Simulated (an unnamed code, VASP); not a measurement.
## CdO: VASP and the unnamed code over several settings

```
Cd O
1.0
     0.00000    2.33373    2.33373
     2.33373    0.00000    2.33373
     2.33373    2.33373    0.00000
Cd O
1 1
Direct
  0.00000 0.00000 0.00000
  0.50000 0.50000 0.50000
```

Single points on this cell with VASP 6.6.1 and the unnamed code. Each row is one pair of runs. Alike in all rows: spin: off; k mesh: 10 × 10 × 10; smearing: fermi-dirac, width 0.05 eV; VASP's potentials, cutoff: VASP PAW PBE potentials, release 64 (Cd, O), 600 eV; the unnamed code's potentials, cutoff: unnamed-code PAW, 420 eV.

```tsv
level	gap on the k mesh at the Fermi level (eV), VASP	gap on the k mesh at the Fermi level (eV), the unnamed code	pressure (GPa), VASP	pressure (GPa), the unnamed code
RPBE+D3(BJ)	none	none	-6.7	-8.2
revPBE+D4	none	none	7.1	5.7
PBE+D3(BJ)	none	none	7.0	5.6
BLYP	none	none	17.0	15.3
```

Pressure (GPa): the two programs differ by at most 1.72.

VASP's potentials hold 18 valence electrons a cell and the unnamed code's 26, so a difference there can come from the potentials and not from the codes.

A gap of «none» marks a metal or a gap that the smearing closes.

The unnamed code was a development build.
